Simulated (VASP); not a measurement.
Runs of VASP 6.6.1 on ZnSe (zincblende type). The structure is that of space group F-43m (No. 216), or close to it. The cells are those of the table. 

| cell | gap on the mesh (eV) | pressure (GPa) |
| --- | --- | --- |
| a = 3.857 Å, angles 60.0°, 2 atoms | (b) | 5.5 |
| a = 3.529 Å, angles 60.0°, 2 atoms | 1.76 | 50.9 |
| a = 3.655 Å, angles 60.0°, 2 atoms | 2.11 | 27.4 |
| a = 3.226 Å, angles 60.0°, 2 atoms | 0.69 | (c) |
| a = 3.773 Å, angles 60.0°, 2 atoms | (a) | 12.8 |
| a = 3.393 Å, angles 60.0°, 2 atoms | (d) | 90.0 |

Alike in all rows: task single point; level LDA; potentials or basis VASP PAW LDA potentials, release 64 (Zn, Se); no spin polarisation; k mesh 11 × 11 × 11; smearing fermi-dirac 0.08 eV.

Task: Fill in the values left out.

Result: (a) 1.86; (b) 1.56; (c) 169.4; (d) 1.32.

Caveats: the cell stands under pressure; an odd mesh through Γ misses points on the zone boundary, where band edges can lie (at least some runs); semilocal functionals underestimate gaps, and a narrow one can read as zero (at least some runs).

A k mesh can miss the band edges, and the runs leave out spin-orbit coupling on Se.

Cost: 6 timed runs behind this (LDA single point; inputs of 2 atoms) took 29 to 57 s of wall time each (median 45 s), on one MPI rank of Intel Xeon 8259CL. Launch command: `mpirun -np 1 vasp_std > vasp.out`. The hosts were shared with other jobs, which can slow a run.
